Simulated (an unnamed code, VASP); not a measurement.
# One calculation of Ba, two programs

```
Ba
1.0
    -2.51250    2.51250    2.51250
     2.51250   -2.51250    2.51250
     2.51250    2.51250   -2.51250
Ba
1
Direct
  0.00000 0.00000 0.00000
```

Alike in both runs: functional PBE; k mesh 12 × 12 × 12; occupations fermi-dirac, width 0.1 eV; no spin polarisation.

The unnamed code relaxed the structure, and its values are those at the end. VASP's run is a single point on that final structure, the one shown.

|  | VASP | unnamed code |
| --- | --- | --- |
| version | VASP 6.6.1 | unnamed code |
| potentials or method | VASP PAW PBE potentials, release 64 (Ba_sv) | PAW with the unnamed code's default frozen-core files, scalar-relativistic |
| plane-wave cutoff (eV) | 520 | 420 |
| valence electrons in the cell | 10 | 10 |

```tsv
	VASP	unnamed code	unnamed code less VASP
pressure (GPa)	0.0	0.0	-0.05
```

Neither program's run includes spin-orbit coupling.

How long it took:

|  | unnamed code | VASP |
| --- | --- | --- |
| wall time | 4.7 s | not given |
| run on | 1 thread | 1 core |
| processor | Intel Xeon Platinum 8488C (Sapphire Rapids) | virtual AMD Turin |
| launch command | `dft run input.yaml --threads 1 --pin off --max-ram 3584MiB --backend cpu --events-out ev --progress --plain --runs-dir out` | `mpirun -np 1 vasp_std > vasp.out` |

Each run was timed once on a shared host, so it is rough. The unnamed code's time covers its whole relaxation, of 2 steps. The unnamed code was a development build. These times show the scale of the cost.
